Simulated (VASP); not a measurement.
Set up this calculation in VASP 6.6.1, as the native input.

- Task: single point
- Functional: r2SCAN
- Potentials or basis: VASP PAW PBE potentials, release 64 (Zn, Sb, Li_sv)
- Cutoff: 830 eV
- k mesh: 5 × 5 × 5, shifted
- Occupations: fermi-dirac, width 0.0742 eV
- Spin: no spin polarisation
- Dipole correction: no
- Further INCAR settings: ALGO = Normal; EDIFF = 1e-06; NBANDS = 20

Crystal: Li2ZnSb.

```
Zn Sb Li
1.0
    -0.05814    3.24353    3.24958
     3.09301   -0.07637    3.26782
     3.08517    3.25393   -0.06854
Zn Sb Li
1 1 2
Direct
  0.83905 0.73461 0.72026
  0.50229 0.46972 0.58704
  0.03732 0.02382 0.97806
  0.28752 0.24369 0.27177
```

These files were run (other wordings do the same):

POSCAR

```
Li2ZnSb
1.0
   -0.0581392300      3.2435330500      3.2495837700
    3.0930051900     -0.0763711700      3.2678157100
    3.0851691500      3.2539289400     -0.0685351200
Zn Sb Li
1 1 2
Direct
    0.8390450000      0.7346120000      0.7202630000
    0.5022910000      0.4697190000      0.5870410000
    0.0373220000      0.0238160000      0.9780550000
    0.2875230000      0.2436900000      0.2717750000
```

INCAR.step1

```
ALGO = Normal
EDIFF = 1E-5
ENCUT = 830
GGA = PE
GGA_COMPAT = F
ISMEAR = -1
LASPH = T
LCHARG = F
LREAL = F
LWAVE = T
NBANDS = 20
NELM = 120
PREC = Accurate
SIGMA = 0.0742
```

INCAR.step2

```
ALGO = Normal
EDIFF = 1E-6
ENCUT = 830
GGA_COMPAT = F
ISIF = 2
ISMEAR = -1
ISTART = 1
LASPH = T
LCHARG = T
LELF = T
LMIXTAU = T
LREAL = F
LVHAR = T
LWAVE = F
METAGGA = R2SCAN
NBANDS = 20
NELM = 120
PREC = Accurate
SIGMA = 0.0742
```

KPOINTS

```
Automatic mesh
0
Gamma
  5 5 5
  0 0.5 0.5
```

Potentials or basis: VASP PAW PBE potentials, release 64 (Zn, Sb, Li_sv).

Run with:

```sh
$ cat potpaw_PBE.64/Zn/POTCAR potpaw_PBE.64/Sb/POTCAR potpaw_PBE.64/Li_sv/POTCAR > POTCAR
$ cp INCAR.step1 INCAR
$ mpirun -np 1 vasp_std > vasp.out
$ cp INCAR.step2 INCAR
$ mpirun -np 1 vasp_std > vasp.out
```

Results of the run:

```
Pressure               : 7.0 GPa
Largest force          : 1.175 eV/Å
Band gap on the k mesh : zero (an odd number of electrons rules out a gap without spin polarisation)
```

Caveat: the stress differs along the axes, from 4 to 10 GPa; the PAW data sets were made with another functional, which shifts forces and pressure a little; spin-orbit coupling is left out, which moves the levels of the heavy elements.

Run time: 17 min on 1 thread of Intel Xeon 8259CL, with other jobs on the host, peak memory 0.44 GiB.
